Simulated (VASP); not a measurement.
# Si4Mo2N in VASP: relaxation of the atoms with PBE

Aim: the relaxation of the atoms of Si4Mo2N with PBE.

Program: VASP 6.6.1. These are calculated values, not measurements. Logs are shortened: lines on timing, memory, paths and dates and some standing lists are left out, and cuts for length are marked.

### Step 1. The cell of the first run

The cell holds a slab with vacuum, 7 atoms: a = 3.217 Å, b = 3.217 Å, c = 21.879 Å, α = 90.00°, β = 90.00°, γ = 90.00°.

### Step 2. Relaxation of the atoms, PBE

INCAR reads:

```
PREC = Accurate
ENCUT = 520
EDIFF = 1E-6
ISMEAR = 0
SIGMA = 0.1
LREAL = False
LASPH = True
NELM = 60
ALGO = Fast
ISIF = 2
LWAVE = False
LCHARG = False
LDIPOL = True
IDIPOL = 3
DIPOL = 0.5 0.5 0.356
GGA = PE
IBRION = 2
NSW = 36
EDIFFG = -0.025
```

KPOINTS reads:

```
regular mesh
0
Gamma
  8 8 1
```

POSCAR reads:

```
Si4Mo2N
1.0
    3.2169717285      0.0000000000      0.0000000000
    0.0000000000      3.2169717285      0.0000000000
    0.0000000000      0.0000000000     21.8787970046
Si Mo N
4 2 1
Selective dynamics
Direct
    0.0000000000      0.0000000000      0.1828254085  F F F
    0.0000000000      0.0000000000      0.3015081460  F F F
    0.5000000000      0.5000000000      0.3593659936  F F F
    0.5000000000      0.5000000000      0.4743769505  F F F
    0.5000000000      0.5000000000      0.2421667772  F F F
    0.0000000000      0.0000000000      0.4192862006  F F F
    0.8750000000      1.0000000000      0.5108930988  F F T
```

Potentials or basis: VASP PAW PBE potentials, release 64 (Si, Mo_sv, N).

Launch:

```console
$ cat potpaw_PBE.64/Si/POTCAR potpaw_PBE.64/Mo_sv/POTCAR potpaw_PBE.64/N/POTCAR > POTCAR
$ mpirun -np 1 vasp_std > vasp.out
```

OUTCAR:

```text
PREC = Accurate
   ENCUT = 520
   EDIFF = 1E-6
   ISMEAR = 0
   LREAL = False
   LASPH = True
   NELM = 60
   ISIF = 2
   GGA = PE
   IBRION = 2
   NSW = 36
   EDIFFG = -0.025

 ion  position               nearest neighbor table
   1  0.000  0.000  0.183-   2 2.60   5 2.62   5 2.62   5 2.62   5 2.62
   2  0.000  0.000  0.302-   6 2.58   1 2.60   3 2.60   3 2.60   3 2.60   3 2.60   5 2.62   5 2.62
                             5 2.62   5 2.62
   3  0.500  0.500  0.359-   4 2.52   5 2.56   2 2.60   2 2.60   2 2.60   2 2.60   6 2.63   6 2.63
                             6 2.63   6 2.63
   4  0.500  0.500  0.474-   7 2.16   7 2.16   3 2.52   6 2.57   6 2.57   6 2.57   6 2.57
   5  0.500  0.500  0.242-   3 2.56   1 2.62   1 2.62   1 2.62   1 2.62   2 2.62   2 2.62   2 2.62
                             2 2.62
   6  0.000  0.000  0.419-   7 2.04   4 2.57   4 2.57   4 2.57   4 2.57   2 2.58   3 2.63   3 2.63
                             3 2.63   3 2.63
   7  0.875  0.000  0.511-   6 2.04   4 2.16   4 2.16

  LATTYP: Found a simple tetragonal cell.
 ALAT       =     3.2169717285
 C/A-ratio  =     6.8010535532

  Lattice vectors:

 A1 = (   3.2169717285,   0.0000000000,   0.0000000000)
 A2 = (   0.0000000000,   3.2169717285,   0.0000000000)
 A3 = (   0.0000000000,   0.0000000000,  21.8787970046)

Analysis of symmetry for initial positions (statically):
=====================================================================
 Subroutine PRICEL returns:
 Original cell was already a primitive cell.

 Routine SETGRP: Setting up the symmetry group for a
 simple tetragonal supercell.

 Subroutine GETGRP returns: Found  2 space group operations
 (whereof  2 operations were pure point group operations)
 out of a pool of 16 trial point group operations.

The static configuration has the point symmetry C_1h.

Analysis of symmetry for dynamics (positions and initial velocities):
=====================================================================
 Subroutine PRICEL returns:
 Original cell was already a primitive cell.

 Routine SETGRP: Setting up the symmetry group for a
 simple tetragonal supercell.

 Subroutine GETGRP returns: Found  2 space group operations
 (whereof  2 operations were pure point group operations)
 out of a pool of 16 trial point group operations.

The dynamic configuration has the point symmetry C_1h.

Analysis of constrained symmetry for selective dynamics:
=====================================================================
 Subroutine PRICEL returns:
 Original cell was already a primitive cell.

 Routine SETGRP: Setting up the symmetry group for a
 simple tetragonal supercell.

 Subroutine GETGRP returns: Found  2 space group operations
 (whereof  2 operations were pure point group operations)
 out of a pool of 16 trial point group operations.

The constrained configuration has the point symmetry C_1h.

 Subroutine INISYM returns: Found  2 space group operations
 (whereof  2 operations are pure point group operations),
 and found     1 'primitive' translations

----------------------------------------------------------------------------------------

                                     Primitive cell

  volume of cell :     226.4216

  direct lattice vectors                    reciprocal lattice vectors
     3.216971728  0.000000000  0.000000000     0.310851349  0.000000000  0.000000000
     0.000000000  3.216971728  0.000000000     0.000000000  0.310851349  0.000000000
     0.000000000  0.000000000 21.878797005     0.000000000  0.000000000  0.045706352

  length of vectors
     3.216971728  3.216971728 21.878797005     0.310851349  0.310851349  0.045706352

  position of ions in fractional coordinates (direct lattice)
     0.000000000  0.000000000  0.182825409
     0.000000000  0.000000000  0.301508146
     0.500000000  0.500000000  0.359365994
     0.500000000  0.500000000  0.474376951
     0.500000000  0.500000000  0.242166777
     0.000000000  0.000000000  0.419286201
     0.875000000  0.000000000  0.510893099

  ion indices of the primitive-cell ions
   primitive index   ion index
                 1           1
                 2           2
                 3           3
                 4           4
                 5           5
                 6           6
                 7           7

----------------------------------------------------------------------------------------

 KPOINTS: regular mesh

Automatic generation of k-mesh.
 Grid dimensions read from file:
 generate k-points for:    8    8    1

 Generating k-lattice:

  Cartesian coordinates                     Fractional coordinates (reciprocal lattice)
     0.038856419  0.000000000  0.000000000     0.125000000  0.000000000  0.000000000
     0.000000000  0.038856419  0.000000000     0.000000000  0.125000000  0.000000000
     0.000000000  0.000000000  0.045706352     0.000000000  0.000000000  1.000000000

  Length of vectors
     0.038856419  0.038856419  0.045706352

  Shift w.r.t. Gamma in fractional coordinates (k-lattice)
     0.000000000  0.000000000  0.000000000

 Subroutine IBZKPT returns following result:
 ===========================================

 Found     25 irreducible k-points:

 Following reciprocal coordinates:
            Coordinates               Weight
  0.000000  0.000000  0.000000      1.000000
  0.125000  0.000000  0.000000      2.000000
  0.000000  0.125000  0.000000      2.000000
  0.250000  0.000000  0.000000      2.000000
  0.000000  0.250000  0.000000      2.000000
  0.375000  0.000000  0.000000      2.000000
[... 16 lines left out ...]
  0.500000  0.375000  0.000000      2.000000
 -0.375000  0.500000  0.000000      2.000000
   k-points           NKPTS =     25   k-points in BZ     NKDIM =     25   number of bands    NBANDS=     29
   number of dos      NEDOS =    301   number of ions     NIONS =      7
   total plane-waves  NPLWV =  96768
   dimension x,y,z NGX =    24 NGY =   24 NGZ =  168
   dimension x,y,z NGXF=    48 NGYF=   48 NGZF=  336
   ions per type =               4   2   1
   NGX,Y,Z   is equivalent  to a cutoff of  12.40, 12.40, 12.77 a.u.
   NGXF,Y,Z  is equivalent  to a cutoff of  24.81, 24.81, 25.53 a.u.
 SYSTEM =  unknown system
   PREC   = accura    normal or accurate (medium, high low for compatibility)
   ISTART =      0    job   : 0-new  1-cont  2-samecut
   ICHARG =      2    charge: 1-file 2-atom 10-const
   ISPIN  =      1    spin polarized calculation?
   LNONCOLLINEAR =      F non collinear calculations
   LSORBIT =      F    spin-orbit coupling
   LASPH  =      T    aspherical Exc in radial PAW
   ENCUT  =  520.0 eV  38.22 Ry    6.18 a.u.   5.98  5.98 40.68*2*pi/ulx,y,z
   NELM   =     60;   NELMIN=  2; NELMDL= -5     # of ELM steps
   EDIFF  = 0.1E-05   stopping-criterion for ELM
   LREAL  =      F    real-space projection
   EDIFFG = -.3E-01   stopping-criterion for IOM
   NSW    =     36    number of steps for IOM
   IBRION =      2    ionic relax: 0-MD 1-quasi-New 2-CG
   NFREE  =      1    steps in history (QN), initial steepest desc. (CG)
   ISIF   =      2    stress and relaxation
   ISYM   =      2    0-nonsym 1-usesym 2-fastsym
   POTIM  = 0.5000    time-step for ionic-motion
   TEBEG  =    0.0;   TEEND  =   0.0 temperature during run
   PSTRESS=    0.0 pullay stress
   NELECT =      49.0000    total number of electrons
   NUPDOWN=      -1.0000    fix difference up-down
   EMIN   =  10.00;   EMAX   =-10.00  energy-range for DOS
   EFERMI =   0.00;   METHOD = LEGACY
   ISMEAR =     0;   SIGMA  =   0.10  broadening in eV -4-tet -1-fermi 0-gaus
   EFERMI_NEDOS =   21; number of points for ismear=-14 and -15
   IALGO  =     68    algorithm
   IMIX   =      4    mixing-type and parameters
     AMIX     =   0.40;   BMIX     =  1.00
     AMIX_MAG =   1.60;   BMIX_MAG =  1.00
  volume/ion in A,a.u.               =      32.35       218.28
  Fermi-wavevector in a.u.,A,eV,Ry     =   0.982881  1.857376 13.143974  0.966055
  Thomas-Fermi vector in A             =   2.113997
   LORBIT       =      0    0 simple, 1 ext, 2 COOP (PROOUT), +10 PAW based schemes
   GGA     = PE    functional components
   LHFCALC =     F    Hartree Fock is set to
   AEXX    =    0.0000 exact exchange contribution
   IVDW    =     0    specifies the selected vdW correction
   LEPSILON=     F    determine dielectric tensor
   LRPA    =     F    only Hartree local field effects (RPA)
 conjugate gradient relaxation of ions
 non-spin polarized calculation
 RMM-DIIS sequential band-by-band and
 Gauss-broadening in eV      SIGMA  =   0.10
  energy-cutoff  :      520.00
  volume of cell :      226.42
 maximum number of plane-waves:      6156
   NGX = 11   NGY = 11   NGZ = 81

 dipolmoment           0.000000      0.000000     -0.087791 electrons x Angstroem

--------------------------------------- Ionic step        1  -------------------------------------------

 number of electron      49.0000006 magnetization

 Free energy of the ion-electron system (eV)
  ---------------------------------------------------
  ext. energy  EPLUGINS =         0.00000000
  ---------------------------------------------------
  free energy    TOTEN  =       -50.26030222 eV

  energy without entropy =      -50.23861061  energy(sigma->0) =      -50.24945641

------------------------ aborting loop because EDIFF is reached ----------------------------------------

  FORCE on cell =-STRESS in cart. coord.  units (eV):
  Direction    XX          YY          ZZ          XY          YZ          ZX
  --------------------------------------------------------------------------------------
  -------------------------------------------------------------------------------------
  Total       -0.9151624     -4.7934869      4.2543753      0.0000000      0.0000000     -2.9821220
  in kB       -6.4757609    -33.9190909     30.1042943      0.0000000      0.0000000    -21.1017300
  external PRESSURE =      -3.4301858 kB  Pullay stress =       0.0000000 kB
[... 67 lines left out ...]
  energy  without entropy=      -50.2496649809  energy(sigma->0) =      -50.26053232

--------------------------------------- Ionic step        3  -------------------------------------------

 number of electron      49.0000006 magnetization

 dipolmoment           0.000000      0.000000      0.106364 electrons x Angstroem

 Free energy of the ion-electron system (eV)
  ---------------------------------------------------
  ext. energy  EPLUGINS =         0.00000000
  ---------------------------------------------------
  free energy    TOTEN  =       -50.27247175 eV

  energy without entropy =      -50.25077466  energy(sigma->0) =      -50.26162320

 E-fermi :   1.1829     XC(G=0):  -5.6403

 val. band max:        1.1489501336   @ k =   0.1250   0.0000   0.0000
 cond. band min:       1.1868824304   @ k =   0.5000   0.2500   0.0000
 fundamental gap:      0.0379322967
 Fermi energy:         1.1829124680

 k-point     1 :       0.0000    0.0000    0.0000
  band No.  band energies     occupation
      1     -59.7444      2.00000
      2     -59.3552      2.00000
      3     -34.0582      2.00000
      4     -33.8101      2.00000
      5     -33.7994      2.00000
      6     -33.5060      2.00000
[... 757 lines left out ...]
     28       3.3806      0.00000
     29       3.5018      0.00000

 [... further k-points ...]

------------------------ aborting loop because EDIFF is reached ----------------------------------------

 vacuum level on the upper side and lower side of the slab       (xc-potential included)         0.898        -0.918

  FORCE on cell =-STRESS in cart. coord.  units (eV):
  Direction    XX          YY          ZZ          XY          YZ          ZX
  --------------------------------------------------------------------------------------
  -------------------------------------------------------------------------------------
  Total       -0.4817986     -4.5969259      5.5026637      0.0000000      0.0000000     -3.1583990
  in kB       -3.4092447    -32.5282092     38.9372816      0.0000000      0.0000000    -22.3490796
  external PRESSURE =       0.9999426 kB  Pullay stress =       0.0000000 kB

 VOLUME and BASIS-vectors are now :
 -----------------------------------------------------------------------------
  energy-cutoff  :      520.00
  volume of cell :      226.42
      direct lattice vectors                 reciprocal lattice vectors
     3.216971728  0.000000000  0.000000000     0.310851349  0.000000000  0.000000000
     0.000000000  3.216971728  0.000000000     0.000000000  0.310851349  0.000000000
     0.000000000  0.000000000 21.878797005     0.000000000  0.000000000  0.045706352
[... 13 lines left out ...]
  FREE ENERGIE OF THE ION-ELECTRON SYSTEM (eV)
  ---------------------------------------------------
  free  energy   TOTEN  =       -50.2724717517 eV

  energy  without entropy=      -50.2507746554  energy(sigma->0) =      -50.26162320

 reached required accuracy - stopping structural energy minimisation

 vacuum level on the upper side and lower side of the slab         7.545         5.685
```

It took 12 min on 1 thread of Oxide Virtual Turin-like, shared host; peak memory 0.37 GiB.

What came out:

- Free energy: -50.2725 eV
- Energy gained by relaxing: 1.7 meV/atom
- Ionic steps: 3
- Band gap on the k mesh: zero (an odd number of electrons rules out a gap without spin polarisation)

Step by step:
```
step  energy change (eV)  largest force on free atoms (eV/Å)  pressure (GPa)
   1              0.0000                              0.5901           -0.34
   2             -0.0111                              0.1818           -0.03
   3             -0.0122                              0.0003            0.10
```

Final structure:
```yaml
crystal:
  lattice:
    - [3.21697, 0.00000, 0.00000]
    - [0.00000, 3.21697, 0.00000]
    - [0.00000, 0.00000, 21.87880]
  atoms:
    - { symbol: Si, position: [0.00000, 0.00000, 0.18283] }
    - { symbol: Si, position: [0.00000, 0.00000, 0.30151] }
    - { symbol: Si, position: [0.50000, 0.50000, 0.35937] }
    - { symbol: Si, position: [0.50000, 0.50000, 0.47438] }
    - { symbol: Mo, position: [0.50000, 0.50000, 0.24217] }
    - { symbol: Mo, position: [0.00000, 0.00000, 0.41929] }
    - { symbol: N, position: [0.87500, 0.00000, 0.50906] }
```

Levels at points of the mesh, in eV from the Fermi level:
| k point | band 20 | band 21 | band 22 | band 23 | band 24 | band 25 | band 26 | band 27 | band 28 | band 29 |
| --- | --- | --- | --- | --- | --- | --- | --- | --- | --- | --- |
| (0.00, 0.00, 0.00) | -1.84 | -1.69 | -0.60 | -0.16 | 0.11 | 0.18 | 0.67 | 1.01 | 1.97 | 2.01 |
| (0.50, 0.00, 0.00) | -2.36 | -2.15 | -1.75 | -0.86 | -0.21 | -0.15 | 0.48 | 1.85 | 2.36 | 2.69 |
| (0.00, 0.50, 0.00) | -2.20 | -1.75 | -1.74 | -1.53 | -0.20 | -0.16 | 0.19 | 2.11 | 2.39 | 2.78 |
| (0.50, 0.50, 0.00) | -2.58 | -2.43 | -1.74 | -1.70 | -1.25 | 0.73 | 1.07 | 1.62 | 2.06 | 2.49 |

Caveat: an odd number of electrons without spin polarisation forces a metal; a magnetic or distorted state may lie lower.

The gap in the log of VASP goes by the Fermi energy; the results here count the filled bands.